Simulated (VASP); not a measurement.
# TeAu2S3 (I4/mmm) in VASP: a series of runs

The runs below take TeAu2S3 through relaxation of cell and atoms, with PBE.

Program: VASP 6.6.1. These are calculated values, not measurements. Logs are shortened: lines on timing, memory, paths and dates and some standing lists are left out, and cuts for length are marked.

## (1) The cell of the first run

The structure is tetragonal, space group I4/mmm (No. 139). The conventional cell has a = 5.795 Å, b = 5.795 Å, c = 9.184 Å, α = 90.00°, β = 90.00°, γ = 90.00°. Within 3.5 Å of Te (site symmetry 4/mmm) lie 2 Au at 2.63 Å and 4 S at 2.90 Å. Within 2.6 Å of S (site symmetry 4/mmm) lie 2 Au at 1.97 Å. Within 4.1 Å of S (site symmetry mmm) lie 2 Te at 2.90 Å and 6 S at 2.90 to 4.10 Å and 8 Au at 3.50 to 3.91 Å. Within 2.7 Å of Au (site symmetry 4mm) lie 1 S at 1.97 Å and 1 Te at 2.63 Å.

The cell was generated, and may not be a known phase.

## (2) Relaxation of cell and atoms, PBE

File INCAR:

```
SYSTEM = TeAu2S3
PREC = Accurate
ENCUT = 500
EDIFF = 1E-7
ISMEAR = 0
SIGMA = 0.15
LREAL = .False.
LASPH = .True.
NELM = 120
ALGO = Normal
ISIF = 3
LWAVE = .False.
LCHARG = .False.
GGA = PE
IBRION = 2
NSW = 36
EDIFFG = -0.08
GGA_COMPAT = .False.
NELMIN = 4
```

File KPOINTS:

```
regular mesh
0
Gamma
  3 3 3
  0 0 0
```

File POSCAR:

```
TeAu2S3
1.0
   -2.8975529700      2.8975529700      4.5921109100
    2.8975529700     -2.8975529700      4.5921109100
    2.8975529700      2.8975529700     -4.5921109100
Te S Au
1 3 2
Direct
    0.0000000000      0.0000000000      0.0000000000
    0.5000000000      0.5000000000      0.0000000000
    0.5000000000      0.0000000000      0.5000000000
    0.0000000000      0.5000000000      0.5000000000
    0.7140710700      0.7140710700      0.0000000000
    0.2859289300      0.2859289300      0.0000000000
```

Potentials or basis: VASP PAW PBE potentials, release 64 (Te, S, Au).

Run with:

```console
$ cat potpaw_PBE.64/Te/POTCAR potpaw_PBE.64/S/POTCAR potpaw_PBE.64/Au/POTCAR > POTCAR
$ mpirun -np 1 vasp_std > vasp.out
```

OUTCAR:

```text
SYSTEM = TeAu2S3
   PREC = Accurate
   ENCUT = 500
   EDIFF = 1E-7
   ISMEAR = 0
   LREAL = .False.
   LASPH = .True.
   NELM = 120
   ISIF = 3
   GGA = PE
   IBRION = 2
   NSW = 36
   EDIFFG = -0.08
   NELMIN = 4

 ion  position               nearest neighbor table
   1  0.000  0.000  0.000-   5 2.63   6 2.63   3 2.90   4 2.90   4 2.90   3 2.90
   2  0.500  0.500  0.000-   5 1.97   6 1.97
   3  0.500  0.000  0.500-   1 2.90   1 2.90
   4  0.000  0.500  0.500-   1 2.90   1 2.90
   5  0.714  0.714  0.000-   2 1.97   1 2.63
   6  0.286  0.286  0.000-   2 1.97   1 2.63

  LATTYP: Found a body centered tetragonal cell.
 ALAT       =     5.7951059400
 C/A-ratio  =     1.5848238005

  Lattice vectors:

 A1 = (  -2.8975529700,   2.8975529700,   4.5921109100)
 A2 = (   2.8975529700,  -2.8975529700,   4.5921109100)
 A3 = (   2.8975529700,   2.8975529700,  -4.5921109100)

Analysis of symmetry for initial positions (statically):
=====================================================================
 Subroutine PRICEL returns:
 Original cell was already a primitive cell.

 Routine SETGRP: Setting up the symmetry group for a
 body centered tetragonal supercell.

 Subroutine GETGRP returns: Found 16 space group operations
 (whereof 16 operations were pure point group operations)
 out of a pool of 16 trial point group operations.

The static configuration has the point symmetry D_4h.

Analysis of symmetry for dynamics (positions and initial velocities):
=====================================================================
 Subroutine PRICEL returns:
 Original cell was already a primitive cell.

 Routine SETGRP: Setting up the symmetry group for a
 body centered tetragonal supercell.

 Subroutine GETGRP returns: Found 16 space group operations
 (whereof 16 operations were pure point group operations)
 out of a pool of 16 trial point group operations.

The dynamic configuration has the point symmetry D_4h.

 Subroutine INISYM returns: Found 16 space group operations
 (whereof 16 operations are pure point group operations),
 and found     1 'primitive' translations

----------------------------------------------------------------------------------------

                                     Primitive cell

  volume of cell :     154.2180

  direct lattice vectors                    reciprocal lattice vectors
    -2.897552970  2.897552970  4.592110910     0.000000000  0.172559399  0.108882388
     2.897552970 -2.897552970  4.592110910     0.172559399  0.000000000  0.108882388
     2.897552970  2.897552970 -4.592110910     0.172559399  0.172559399  0.000000000
[... 79 lines left out ...]
   ISIF   =      3    stress and relaxation
   ISYM   =      2    0-nonsym 1-usesym 2-fastsym
   POTIM  = 0.5000    time-step for ionic-motion
   TEBEG  =    0.0;   TEEND  =   0.0 temperature during run
   PSTRESS=    0.0 pullay stress
   NELECT =      46.0000    total number of electrons
   NUPDOWN=      -1.0000    fix difference up-down
   EMIN   =  10.00;   EMAX   =-10.00  energy-range for DOS
   EFERMI =   0.00;   METHOD = LEGACY
   ISMEAR =     0;   SIGMA  =   0.15  broadening in eV -4-tet -1-fermi 0-gaus
   EFERMI_NEDOS =   21; number of points for ismear=-14 and -15
   IALGO  =     38    algorithm
   IMIX   =      4    mixing-type and parameters
     AMIX     =   0.40;   BMIX     =  1.00
     AMIX_MAG =   1.60;   BMIX_MAG =  1.00
  volume/ion in A,a.u.               =      25.70       173.45
  Fermi-wavevector in a.u.,A,eV,Ry     =   1.093828  2.067035 16.278825  1.196460
  Thomas-Fermi vector in A             =   2.230121
   LORBIT       =      0    0 simple, 1 ext, 2 COOP (PROOUT), +10 PAW based schemes
   GGA     = PE    functional components
   LHFCALC =     F    Hartree Fock is set to
   AEXX    =    0.0000 exact exchange contribution
   IVDW    =     0    specifies the selected vdW correction
   LEPSILON=     F    determine dielectric tensor
   LRPA    =     F    only Hartree local field effects (RPA)
 conjugate gradient relaxation of ions
 non-spin polarized calculation
 Gauss-broadening in eV      SIGMA  =   0.15
  energy-cutoff  :      500.00
  volume of cell :      154.22
 maximum number of plane-waves:      3933
 NGX is ok and might be reduce to    48

--------------------------------------- Ionic step        1  -------------------------------------------

 number of electron      46.0000004 magnetization

 Free energy of the ion-electron system (eV)
  ---------------------------------------------------
  ext. energy  EPLUGINS =         0.00000000
  ---------------------------------------------------
  free energy    TOTEN  =       -16.32841904 eV

  energy without entropy =      -16.25692523  energy(sigma->0) =      -16.29267214

------------------------ aborting loop because EDIFF is reached ----------------------------------------

  FORCE on cell =-STRESS in cart. coord.  units (eV):
  Direction    XX          YY          ZZ          XY          YZ          ZX
  --------------------------------------------------------------------------------------
  -------------------------------------------------------------------------------------
  Total       -4.0170731     -4.0170731     28.6630311      0.0000000     -0.0000000      0.0000000
  in kB      -41.7335368    -41.7335368    297.7814012      0.0000000     -0.0000000      0.0000000
  external PRESSURE =      71.4381092 kB  Pullay stress =       0.0000000 kB
[... 187 lines left out ...]
--------------------------------------- Ionic step        6  -------------------------------------------

 number of electron      45.9999998 magnetization

 E-fermi :   4.4394     XC(G=0):  -9.5266

 val. band max:        4.4100579029   @ k =  -0.3333  -0.3333   0.3333
 cond. band min:       4.5047276777   @ k =  -0.3333   0.3333   0.0000
 fundamental gap:      0.0946697748
 Fermi energy:         4.4394455960

 k-point     1 :       0.0000    0.0000    0.0000
  band No.  band energies     occupation
      1     -10.3454      2.00000
      2      -8.0118      2.00000
      3      -7.3967      2.00000
      4      -5.2265      2.00000
      5      -2.3957      2.00000
      6      -2.0571      2.00000
[... 288 lines left out ...]
--------------------------------------- Ionic step        9  -------------------------------------------

 number of electron      46.0000002 magnetization

 Free energy of the ion-electron system (eV)
  ---------------------------------------------------
  ext. energy  EPLUGINS =         0.00000000
  ---------------------------------------------------
  free energy    TOTEN  =       -18.80016528 eV

  energy without entropy =      -18.75767251  energy(sigma->0) =      -18.77891889

 E-fermi :   5.0838     XC(G=0):  -9.7938

 val. band max:        4.9869008969   @ k =   0.3333   0.3333   0.0000
 cond. band min:       5.0940129618   @ k =   0.0000   0.0000   0.0000
 fundamental gap:      0.1071120649
 Fermi energy:         5.0838066450

 k-point     1 :       0.0000    0.0000    0.0000
  band No.  band energies     occupation
      1     -10.2641      2.00000
      2      -7.4667      2.00000
      3      -7.0482      2.00000
      4      -4.2575      2.00000
      5      -1.9690      2.00000
      6      -1.9690      2.00000
[... 202 lines left out ...]
  FREE ENERGIE OF THE ION-ELECTRON SYSTEM (eV)
  ---------------------------------------------------
  free  energy   TOTEN  =       -18.8001652768 eV

  energy  without entropy=      -18.7576725128  energy(sigma->0) =      -18.77891889

 reached required accuracy - stopping structural energy minimisation
```

Run time: 5.7 min. Hardware: 1 thread of Intel Xeon 8481C, shared host; peak memory 0.35 GiB.

Results:

```yaml
Free_energy: -18.8002 eV
Relaxed_volume: 23.50 Å³/atom
Relaxed_cell: a = 6.276 Å, b = 6.276 Å, c = 6.276 Å, α = 130.14°, β = 130.14°, γ = 73.18°
Space_group_after_relaxing_to_0.1_Å: I4/mmm (No. 139)
Energy_gained_by_relaxing: 412.0 meV/atom
Ionic_steps: 9
Pressure_after_relaxing: 0.1 GPa
Largest_force_after_relaxing: 0.076 eV/Å
Band_gap_on_the_k_mesh: zero (bands 23 and 24 overlap by 2.65 eV)
```

Forces in eV/Å, atoms in the order of the input:
```
Te   0.000  0.000  0.000
S    0.000  0.000  0.000
S    0.000  0.000  0.000
S    0.000  0.000  0.000
Au   0.000  0.000 -0.076
Au   0.000  0.000  0.076
```

Stress tensor (GPa, compression positive):
```
 0.10  0.00  0.00
 0.00  0.10  0.00
 0.00  0.00 -0.05
```

Step by step:
```
step  energy change (eV)  largest force (eV/Å)  pressure (GPa)  volume (Å³)
   1              0.0000                7.1448            7.14       154.22
   2             -1.1180                0.2735           -7.72       177.70
   3             -1.9481                0.0487           -5.41       165.35
   4             -1.9577                0.1330           -5.17       164.81
   5             -1.9628                0.3127           -4.67       163.83
   6             -2.3750                0.0743           -1.82       148.88
   7             -2.4477                0.0769            0.42       141.68
   8             -2.4487                0.0985            0.78       140.75
   9             -2.4717                0.0762            0.05       141.03
```

Final structure:
```
Te S Au
1.0
    -2.64517    2.64517    5.03887
     2.64517   -2.64517    5.03887
     2.64517    2.64517   -5.03887
Te S Au
1 3 2
Direct
  0.00000 0.00000 0.00000
  0.50000 0.50000 0.00000
  0.50000 0.00000 0.50000
  0.00000 0.50000 0.50000
  0.73713 0.73713 0.00000
  0.26287 0.26287 0.00000
```

Caveat: the k points lie up to 0.45 Å⁻¹ apart in the final cell, too coarse for converged energies and pressures of a metal; spin-orbit coupling is left out, which moves the levels of the heavy elements; the relaxation stopped at a loose force limit of 0.08 eV/Å, so its end isn't a converged minimum.

## (3) Relaxation of cell and atoms, PBE

This run uses another cell than the first one, of 27.40 Å³/atom.

File INCAR:

```
SYSTEM = TeAu2S3
PREC = Accurate
ENCUT = 500
EDIFF = 1E-7
ISMEAR = 0
SIGMA = 0.15
LREAL = .FALSE.
LASPH = .TRUE.
NELM = 120
ALGO = Normal
ISIF = 3
LWAVE = .FALSE.
LCHARG = .FALSE.
GGA = PE
IBRION = 2
NSW = 36
EDIFFG = -0.08
GGA_COMPAT = .FALSE.
NELMIN = 4
```

File KPOINTS:

```
Automatic mesh
0
G
  3 3 3
  0 0 0
```

File POSCAR:

```
TeAu2S3
1.0
   -3.3847578600      3.3847578600      3.5877396200
    3.3847578600     -3.3847578600      3.5877396200
    3.3847578600      3.3847578600     -3.5877396200
Te S Au
1 3 2
Direct
    0.0000000000      0.0000000000      0.0000000000
    0.7500000000      0.2500000000      0.5000000000
    0.2500000000      0.7500000000      0.5000000000
    0.5000000000      0.5000000000      0.0000000000
    0.5000000000      0.0000000000      0.5000000000
    0.0000000000      0.5000000000      0.5000000000
```

Potentials or basis: VASP PAW PBE potentials, release 64 (Te, S, Au).

Run with:

```console
$ cat potpaw_PBE.64/Te/POTCAR potpaw_PBE.64/S/POTCAR potpaw_PBE.64/Au/POTCAR > POTCAR
$ mpirun -np 1 vasp_std > vasp.out
```

Run time: 11 min. Hardware: 1 thread of Intel Xeon 8481C, shared host; peak memory 0.36 GiB.

It converged, with:

- Free energy: -18.2444 eV
- Relaxed volume: 23.93 Å³/atom
- Relaxed cell: a = 6.193 Å, b = 6.193 Å, c = 6.193 Å, α = 127.92°, β = 127.92°, γ = 76.75°
- Space group after relaxing (to 0.1 Å): I4/mmm (No. 139)
- Pressure after relaxing: 0.0 GPa
- Band gap on the k mesh: zero (bands 23 and 24 overlap by 0.97 eV)

Stress tensor (GPa, compression positive):
```
-0.12  0.00  0.00
 0.00 -0.12  0.00
 0.00  0.00  0.11
```

Final structure:
```
Te S Au
1.0
    -2.71874    2.71874    4.85523
     2.71874   -2.71874    4.85523
     2.71874    2.71874   -4.85523
Te S Au
1 3 2
Cartesian
  0.0000 0.0000 0.0000
  0.0000 2.7187 2.4276
  2.7187 0.0000 2.4276
  0.0000 0.0000 4.8552
  0.0000 2.7187 0.0000
  2.7187 0.0000 0.0000
```

Levels at points of the mesh, in eV from the Fermi level:
| k point | band 21 | band 22 | band 23 | band 24 | band 25 | band 26 |
| --- | --- | --- | --- | --- | --- | --- |
| (0.00, 0.00, 0.00) | -1.17 | -0.79 | -0.79 | 0.01 | 0.09 | 0.09 |

Caveat: the k points lie up to 0.44 Å⁻¹ apart in the final cell, too coarse for converged energies and pressures of a metal; spin-orbit coupling is left out, which moves the levels of the heavy elements.

The gap in the log of VASP goes by the Fermi energy; the results here count the filled bands.